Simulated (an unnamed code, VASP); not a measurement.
**Be4Se: VASP beside the unnamed code**

```
CELL_PARAMETERS angstrom
3.60427 0.00000 0.00000
0.00000 3.60427 0.00000
0.00000 0.00000 4.23823
ATOMIC_POSITIONS crystal
Be 0.28977 0.00000 0.90448
Be 0.71023 0.00000 0.90448
Be 0.00000 0.71023 0.09552
Be 0.00000 0.28977 0.09552
Se 0.00000 0.00000 0.50000
```

Alike in both runs: task relaxation of cell and atoms; functional PBE; k mesh 6 × 6 × 4; occupations gaussian, width 0.1 eV; no spin polarisation.

|  | VASP | unnamed code |
| --- | --- | --- |
| version | VASP 6.6.1 | unnamed code |
| potentials or method | VASP PAW PBE potentials, release 64 (Be, Se), cutoff 600 eV | scalar-relativistic, plane waves, PAW |
| valence electrons in the cell | 14 | 24 |

|  | VASP | unnamed code | unnamed code less VASP |
| --- | --- | --- | --- |
| gap on the k mesh at the Fermi level, each at its own relaxed structure (eV) | 0.24 | 0.22 | -0.017 |
| relaxed volume (Å³/atom) | 19.29 | 19.16 | -0.125 |
| relaxed cell length with the largest relative difference (Å) | 4.240 | 4.227 | -0.0123 |

VASP's potentials hold 14 valence electrons a cell and the unnamed code's 24, so a difference there can come from the potentials and not from the codes.

Noted on VASP's run: the volume moved by over 15 %.

Run times:

|  | VASP | unnamed code |
| --- | --- | --- |
| wall time | not given | 36 s |
| run on | 1 core | 1 thread |
| processor | Intel Xeon 6975P-C | Arm Neoverse V2 |
| launch command | `mpirun -np 1 vasp_std > vasp.out` | `dft run input.yaml --threads 1 --pin off --max-ram 2560MiB --backend cpu --events-out ev --progress --plain --runs-dir out` |

Each time is that of a single run on a shared host, so it is rough. The unnamed code's time covers its whole relaxation, of 10 steps. The unnamed code was a development build.
